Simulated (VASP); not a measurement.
# La3GaN (P1) in VASP: a series of runs, part 2 of 2

VASP 6.6.1. The steps go on from the part before.

## Step 3: Single point, PBE

This run uses another cell than the first one, of 29.48 Å³/atom.

INCAR

```
SYSTEM = La3GaN
PREC     = Accurate       ! precision mode
ENCUT    = 520            ! plane-wave cutoff, eV
EDIFF    = 1E-6           ! SCF threshold, eV
ISMEAR   = -1             ! smearing method
SIGMA    = 0.05           ! smearing width, eV
LREAL    = .False.        ! projectors in reciprocal space
LASPH    = .True.         ! aspherical terms in the spheres
NELM     = 200            ! most SCF steps
ALGO     = Normal         ! electronic algorithm
ISIF     = 2              ! what is computed and relaxed
LWAVE    = .False.        ! write WAVECAR
LCHARG   = .False.        ! write CHGCAR
GGA      = PE             ! functional
NBANDS   = 34             ! bands
GGA_COMPAT= .False.      
LMAXMIX  = 6              ! l up to which the mixer works
```

KPOINTS

```
regular mesh
0
Gamma
  3 3 3
  0 0 0
```

POSCAR

```
La3GaN
1.0
    5.2739910000     -0.0040460000      0.0041560000
   -0.0040460000      5.2651850000      0.0307930000
    0.0041560000      0.0307930000      5.3074910000
Ga N La
1 1 3
Direct
    0.0152926939      0.0037107875      0.9873637425
    0.4857495394      0.5035862987      0.4847957900
    0.4940649674      0.4895645217      0.0018254399
    0.9980879239      0.4941483401      0.5083244864
    0.5001390378      0.0093901850      0.5014938829
```

Potentials or basis: VASP PAW PBE potentials, release 64 (Ga_d, N, La).

Launch:

```bash
$ cat potpaw_PBE.64/Ga_d/POTCAR potpaw_PBE.64/N/POTCAR potpaw_PBE.64/La/POTCAR > POTCAR
$ mpirun -np 1 vasp_std > vasp.out
```

OUTCAR:

```text
SYSTEM = La3GaN
   PREC = Accurate
   ENCUT = 520
   EDIFF = 1E-6
   ISMEAR = -1
   LREAL = .False.
   LASPH = .True.
   NELM = 200
   ISIF = 2
   GGA = PE

 ion  position               nearest neighbor table
   1  0.015  0.004  0.987-
   2  0.486  0.504  0.485-   3 2.57   4 2.58   5 2.60   5 2.67   4 2.71
   3  0.494  0.490  0.002-   2 2.57   5 3.64
   4  0.998  0.494  0.508-   2 2.58   2 2.71   5 3.66   5 3.68
   5  0.500  0.009  0.501-   2 2.60   2 2.67   3 3.64   4 3.66   4 3.68

  LATTYP: Found a triclinic cell.
 ALAT       =     5.2739941895
 B/A-ratio  =     1.4176122756
 C/A-ratio  =     1.7298197849
 COS(alpha) =     0.0001854559
 COS(beta)  =     0.5798898864
 COS(gamma) =     0.7042993750

  Lattice vectors:

 A1 = (  -5.2739910000,   0.0040460000,  -0.0041560000)
 A2 = (  -5.2698350000,   0.0348390000,   5.3033350000)
 A3 = (  -5.2821930000,   5.2384380000,  -5.2808540000)

Analysis of symmetry for initial positions (statically):
=====================================================================
 Subroutine PRICEL returns:
 Original cell was already a primitive cell.

 Routine SETGRP: Setting up the symmetry group for a
 triclinic supercell.

 Subroutine GETGRP returns: Found  1 space group operations
 (whereof  1 operations were pure point group operations)
 out of a pool of  2 trial point group operations.

The static configuration has the point symmetry C_1 .

Analysis of symmetry for dynamics (positions and initial velocities):
=====================================================================
 Subroutine PRICEL returns:
 Original cell was already a primitive cell.

 Routine SETGRP: Setting up the symmetry group for a
 triclinic supercell.

 Subroutine GETGRP returns: Found  1 space group operations
 (whereof  1 operations were pure point group operations)
 out of a pool of  2 trial point group operations.

The dynamic configuration has the point symmetry C_1 .

 Subroutine INISYM returns: Found  1 space group operations
 (whereof  1 operations are pure point group operations),
 and found     1 'primitive' translations

----------------------------------------------------------------------------------------

                                     Primitive cell

  volume of cell :     147.3761

  direct lattice vectors                    reciprocal lattice vectors
     5.273991000 -0.004046000  0.004156000     0.189609958  0.000146578 -0.000149323
    -0.004046000  5.265185000  0.030793000     0.000146578  0.189933408 -0.001102070
     0.004156000  0.030793000  5.307491000    -0.000149323 -0.001102070  0.188419454

  length of vectors
     5.273994189  5.265276599  5.307581954     0.189610074  0.189936662  0.188422736

  position of ions in fractional coordinates (direct lattice)
     0.015292694  0.003710787  0.987363743
     0.485749539  0.503586299  0.484795790
     0.494064967  0.489564522  0.001825440
     0.998087924  0.494148340  0.508324486
     0.500139038  0.009390185  0.501493883

[... 31 lines left out ...]

 Found     14 irreducible k-points:

 Following reciprocal coordinates:
            Coordinates               Weight
  0.000000  0.000000  0.000000      1.000000
  0.333333 -0.000000  0.000000      2.000000
  0.000000  0.333333  0.000000      2.000000
  0.333333  0.333333  0.000000      2.000000
 -0.333333  0.333333  0.000000      2.000000
  0.000000  0.000000  0.333333      2.000000
  0.333333  0.000000  0.333333      2.000000
 -0.333333  0.000000  0.333333      2.000000
  0.000000  0.333333  0.333333      2.000000
  0.333333  0.333333  0.333333      2.000000
 -0.333333  0.333333  0.333333      2.000000
 -0.000000 -0.333333  0.333333      2.000000
  0.333333 -0.333333  0.333333      2.000000
 -0.333333 -0.333333  0.333333      2.000000
   k-points           NKPTS =     14   k-points in BZ     NKDIM =     14   number of bands    NBANDS=     34
   number of dos      NEDOS =    301   number of ions     NIONS =      5
   total plane-waves  NPLWV =  64000
   dimension x,y,z NGX =    40 NGY =   40 NGZ =   40
   dimension x,y,z NGXF=    80 NGYF=   80 NGZF=   80
   ions per type =               1   1   3
   NGX,Y,Z   is equivalent  to a cutoff of  12.61, 12.63, 12.53 a.u.
   NGXF,Y,Z  is equivalent  to a cutoff of  25.22, 25.26, 25.06 a.u.
 SYSTEM =  La3GaN
   PREC   = accura    normal or accurate (medium, high low for compatibility)
   ISTART =      0    job   : 0-new  1-cont  2-samecut
   ICHARG =      2    charge: 1-file 2-atom 10-const
   ISPIN  =      1    spin polarized calculation?
   LNONCOLLINEAR =      F non collinear calculations
   LSORBIT =      F    spin-orbit coupling
   LASPH  =      T    aspherical Exc in radial PAW
   ENCUT  =  520.0 eV  38.22 Ry    6.18 a.u.   9.81  9.79  9.87*2*pi/ulx,y,z
   NELM   =    200;   NELMIN=  2; NELMDL= -5     # of ELM steps
   EDIFF  = 0.1E-05   stopping-criterion for ELM
   LREAL  =      F    real-space projection
   EDIFFG = 0.1E-04   stopping-criterion for IOM
   NSW    =      0    number of steps for IOM
   IBRION =     -1    ionic relax: 0-MD 1-quasi-New 2-CG
   NFREE  =      0    steps in history (QN), initial steepest desc. (CG)
   ISIF   =      2    stress and relaxation
   ISYM   =      2    0-nonsym 1-usesym 2-fastsym
   POTIM  = 0.5000    time-step for ionic-motion
   TEBEG  =    0.0;   TEEND  =   0.0 temperature during run
   PSTRESS=    0.0 pullay stress
   NELECT =      51.0000    total number of electrons
   NUPDOWN=      -1.0000    fix difference up-down
   EMIN   =  10.00;   EMAX   =-10.00  energy-range for DOS
   EFERMI =   0.00;   METHOD = LEGACY
   ISMEAR =    -1;   SIGMA  =   0.05  broadening in eV -4-tet -1-fermi 0-gaus
   EFERMI_NEDOS =   21; number of points for ismear=-14 and -15
   IALGO  =     38    algorithm
   IMIX   =      4    mixing-type and parameters
     AMIX     =   0.40;   BMIX     =  1.00
     AMIX_MAG =   1.60;   BMIX_MAG =  1.00
  volume/ion in A,a.u.               =      29.48       198.91
  Fermi-wavevector in a.u.,A,eV,Ry     =   1.149359  2.171974 17.973666  1.321027
  Thomas-Fermi vector in A             =   2.286030
   LORBIT       =      0    0 simple, 1 ext, 2 COOP (PROOUT), +10 PAW based schemes
   GGA     = PE    functional components
   LHFCALC =     F    Hartree Fock is set to
   AEXX    =    0.0000 exact exchange contribution
   IVDW    =     0    specifies the selected vdW correction
   LEPSILON=     F    determine dielectric tensor
   LRPA    =     F    only Hartree local field effects (RPA)
 non-spin polarized calculation
  energy-cutoff  :      520.00
  volume of cell :      147.38
 maximum number of plane-waves:      3974
   NGX = 19   NGY = 19   NGZ = 19

 number of electron      50.9999997 magnetization

 Free energy of the ion-electron system (eV)
  ---------------------------------------------------
  ext. energy  EPLUGINS =         0.00000000
  ---------------------------------------------------
  free energy    TOTEN  =       -29.63575461 eV

  energy without entropy =      -29.61168472  energy(sigma->0) =      -29.62371966

 E-fermi :   6.7847     XC(G=0):  -9.5360

 val. band max:        6.7317320473   @ k =   0.0000   0.0000   0.3333
 cond. band min:       6.9020407064   @ k =   0.0000   0.3333   0.3333
 fundamental gap:      0.1703086591
 Fermi energy:         6.7846776929

 k-point     1 :       0.0000    0.0000    0.0000
  band No.  band energies     occupation
      1     -26.4029      2.00000
      2     -26.1985      2.00000
      3     -26.1812      2.00000
      4     -10.5736      2.00000
      5     -10.5441      2.00000
      6     -10.5163      2.00000
[... 507 lines left out ...]
     33       8.2626      0.00000
     34       8.3133      0.00000

------------------------ aborting loop because EDIFF is reached ----------------------------------------

  FORCE on cell =-STRESS in cart. coord.  units (eV):
  Direction    XX          YY          ZZ          XY          YZ          ZX
  --------------------------------------------------------------------------------------
  -------------------------------------------------------------------------------------
  Total       -5.5796780     -5.5070863     -5.8154495      0.0588054     -0.3695387     -0.0427919
  in kB      -60.6586441    -59.8694739    -63.2217990      0.6392938     -4.0173856     -0.4652063
  external PRESSURE =     -61.2499723 kB  Pullay stress =       0.0000000 kB

 VOLUME and BASIS-vectors are now :
 -----------------------------------------------------------------------------
  energy-cutoff  :      520.00
  volume of cell :      147.38
      direct lattice vectors                 reciprocal lattice vectors
     5.273991000 -0.004046000  0.004156000     0.189609958  0.000146578 -0.000149323
    -0.004046000  5.265185000  0.030793000     0.000146578  0.189933408 -0.001102070
     0.004156000  0.030793000  5.307491000    -0.000149323 -0.001102070  0.188419454

 POSITION                                       TOTAL-FORCE (eV/Angst)
 -----------------------------------------------------------------------------------
      0.08474      0.04988      5.24060        -0.070072      0.024019     -0.015162
      2.56182      2.66444      2.59058         0.228446     -0.196868      0.292151
      2.60372      2.57571      0.02682        -0.044757      0.312335      0.077145
      5.26402      2.61340      2.71729         0.034916      0.244530     -0.237997
      2.63977      0.06286      2.66404        -0.148532     -0.384016     -0.116137
 -----------------------------------------------------------------------------------
    total drift:                               -0.000147      0.000021      0.000883

  FREE ENERGIE OF THE ION-ELECTRON SYSTEM (eV)
  ---------------------------------------------------
  free  energy   TOTEN  =       -29.6357546110 eV

  energy  without entropy=      -29.6116847186  energy(sigma->0) =      -29.62371966
```

It used 130 s of CPU time on 1 thread of Intel Xeon 8481C, on a shared host.

Results:

| Item | Value |
| --- | --- |
| Free energy | -29.6358 eV |
| Pressure | -6.1 GPa |
| Largest force | 0.428 eV/Å |
| Band gap on the k mesh | zero (an odd number of electrons rules out a gap without spin polarisation) |

Forces on the atoms (eV/Å):
```
Ga  -0.070  0.024 -0.015
N    0.228 -0.197  0.292
La  -0.045  0.312  0.077
La   0.035  0.245 -0.238
La  -0.149 -0.384 -0.116
```

Caveat: the k points lie up to 0.40 Å⁻¹ apart, too coarse for converged energies and pressures of a metal; spin-orbit coupling is left out, which moves the levels of the heavy elements.

The gap in the log of VASP goes by the Fermi energy; the results here count the filled bands.